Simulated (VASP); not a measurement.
## SnTe: single point with PBEsol

The system is SnTe.

```
Sn Te
1.0
     0.00000    3.16000    3.16000
     3.16000    0.00000    3.16000
     3.16000    3.16000    0.00000
Sn Te
1 1
Direct
  0.00000 0.00000 0.00000
  0.50000 0.50000 0.50000
```

| Property | Result |
| --- | --- |
| Program | VASP 6.6.1 |
| Task | single point |
| Functional | PBEsol |
| Potentials or basis | VASP PAW PBE potentials, release 64 (Sn_d, Te) |
| Cutoff | 500 eV |
| k mesh | 6 × 6 × 6 |
| Occupations | gaussian, width 0.1 eV |
| Spin | no spin polarisation |

```yaml
Pressure: -0.7 GPa
Band_gap_on_the_k_mesh: 0.12 eV
```

Levels at points of the mesh, in eV from the valence-band top:
```csv
k point,band 8,band 9,band 10,band 11,band 12,band 13
"(0.00, 0.00, 0.00)",-2.06,-2.06,-2.06,3.36,3.36,3.36
"(0.50, 0.00, 0.00)",-1.73,-1.73,0.00,0.12,0.41,0.41
"(0.50, 0.50, 0.00)",-5.49,-3.66,-3.66,2.18,4.92,4.92
```

Run time: 24 s on 1 thread of Intel Xeon 8481C, on a shared host, peak memory 0.2 GiB.

Caveat: semilocal functionals underestimate gaps, and a narrow one can read as zero; the PAW data sets were made with another functional, which shifts forces and pressure a little; spin-orbit coupling is left out, which moves the levels of the heavy elements. A k mesh can miss the band edges.
